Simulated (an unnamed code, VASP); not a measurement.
**Cu in VASP and in the unnamed code**

```
Cu
1.0
     1.21846   -3.97638    0.00000
     1.21846    3.97638    0.00000
     0.00000    0.00000    2.47550
Cu
2
Direct
  0.86613 0.13387 0.75000
  0.13387 0.86613 0.25000
```

Alike in both runs: task relaxation of cell and atoms; functional RPBE; dispersion D4; k mesh 11 × 11 × 11; occupations fermi-dirac, width 0.05 eV; no spin polarisation.

```csv
,VASP,unnamed code
version,VASP 6.6.1,unnamed code
potentials or method,"VASP PAW PBE potentials, release 64 (Cu)",unnamed-code PAW
plane-wave cutoff (eV),600,420
valence electrons in the cell,22,38
```

The unnamed code gave:

* gap on the k mesh at the Fermi level, each at its own relaxed structure (eV): none
* relaxed volume (Å³/atom): 11.78
* relaxed length of the cell vector where the two differ most in proportion (Å): 4.125

Which values does VASP return?

gap on the k mesh at the Fermi level, each at its own relaxed structure (eV): none; relaxed volume (Å³/atom): 11.83; relaxed length of the cell vector where the two differ most in proportion (Å): 4.131.

VASP's potentials were made for PBE, not for RPBE. A gap of «none» marks a metal or a gap that the smearing closes. VASP's potentials hold 22 valence electrons a cell and the unnamed code's 38, so a difference there can come from the potentials and not from the codes.

Noted on the unnamed code's run: the plane-wave basis is chosen anew once the cell has moved, so the energies of steps on either side of that aren't comparable.

Run times:

|  | VASP | unnamed code |
| --- | --- | --- |
| wall time | not given | 50 s |
| run on | 1 core | 2 threads |
| processor | AMD EPYC 9R45 (Zen 5) | Intel Xeon at 2.5 GHz (Skylake/Cascade Lake) |
| launch command | `mpirun -np 1 vasp_std > vasp.out` | `dft run input.yaml --threads 2 --pin off --max-ram 5632MiB --backend cpu --events-out ev --progress --plain --runs-dir out` |

Each time is that of a single run on a host shared with other jobs, which can slow it. The unnamed code's time covers its whole relaxation, of 5 steps. The unnamed code was a development build.
